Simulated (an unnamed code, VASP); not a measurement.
HfN: VASP beside the unnamed code

The input INCAR:

```
SYSTEM = HfN
PREC     = Accurate       ! precision mode
ENCUT    = 600            ! plane-wave cutoff, eV
EDIFF    = 1E-6           ! SCF threshold, eV
ISMEAR   = 0              ! smearing method
SIGMA    = 0.1            ! smearing width, eV
LREAL    = .FALSE.        ! projectors in reciprocal space
LASPH    = .TRUE.         ! aspherical terms in the spheres
NELM     = 120            ! most SCF steps
ALGO     = Normal         ! electronic algorithm
ISIF     = 2              ! what is computed and relaxed
LWAVE    = .FALSE.        ! write WAVECAR
LCHARG   = .TRUE.         ! write CHGCAR
GGA      = CA             ! functional
LELF     = .TRUE.         ! ELF
LVHAR    = .TRUE.       
NBANDS   = 14             ! bands
GGA_COMPAT= .FALSE.
```

KPOINTS

```
Automatic mesh
0
G
  8 8 8
  0 0 0
```

The input POSCAR:

```
HfN
1.0
    0.0000000000      2.2560000000      2.2560000000
    2.2560000000      0.0000000000      2.2560000000
    2.2560000000      2.2560000000      0.0000000000
Hf N
1 1
Direct
    0.0000000000      0.0000000000      0.0000000000
    0.5000000000      0.5000000000      0.5000000000
```

Input for the unnamed code:

```yaml
crystal:
  lattice:
    - [0.0, 2.256, 2.256]
    - [2.256, 0.0, 2.256]
    - [2.256, 2.256, 0.0]
  atoms:
    - { symbol: Hf, position: [0.0, 0.0, 0.0] }
    - { symbol: "N", position: [0.5, 0.5, 0.5] }
basis:
  ecutwfc: 420
kpoints:
  mp_grid: { grid: [8, 8, 8] }
hamiltonian:
  xc: lda
  pseudopotentials: { kind: paw }
scf:
  occupations: { method: gaussian, width: 0.1 }
output:
  forces: true
  stress: true
  eigenvalues: true
```

Alike in both runs: task single point; functional LDA; k mesh 8 × 8 × 8; occupations gaussian, width 0.1 eV; no spin polarisation.

|  | VASP | unnamed code |
| --- | --- | --- |
| version | VASP 6.6.1 | unnamed code |
| potentials or method | VASP PAW LDA potentials, release 64 (Hf_pv, N) | scalar-relativistic, plane waves, PAW |
| plane-wave cutoff (eV) | 600 | 420 |
| valence electrons in the cell | 15 | 31 |

The unnamed code gave:

- gap on the k mesh at the Fermi level (eV): none
- pressure (GPa): -8.1

What did VASP give for the same quantities?

gap on the k mesh at the Fermi level (eV): none; pressure (GPa): -9.4.

LDA's correlation is that of Perdew and Zunger in VASP and of Perdew and Wang (1992) in the unnamed code. A gap of «none» marks a metal or a gap that the smearing closes. VASP's potentials hold 15 valence electrons a cell and the unnamed code's 31, so a difference there can come from the potentials and not from the codes.

Spin-orbit coupling is off throughout.

Run times:

- unnamed code: 1.2 s of wall time on 1 thread of an Arm Neoverse V1, started by `dft run input.yaml --threads 1 --pin off --max-ram 3072MiB --backend cpu --events-out ev --progress --plain --runs-dir out`.

Each time is that of a single run on a shared host, so it is rough. A time includes anything else that the run computed. The unnamed code was a development build.
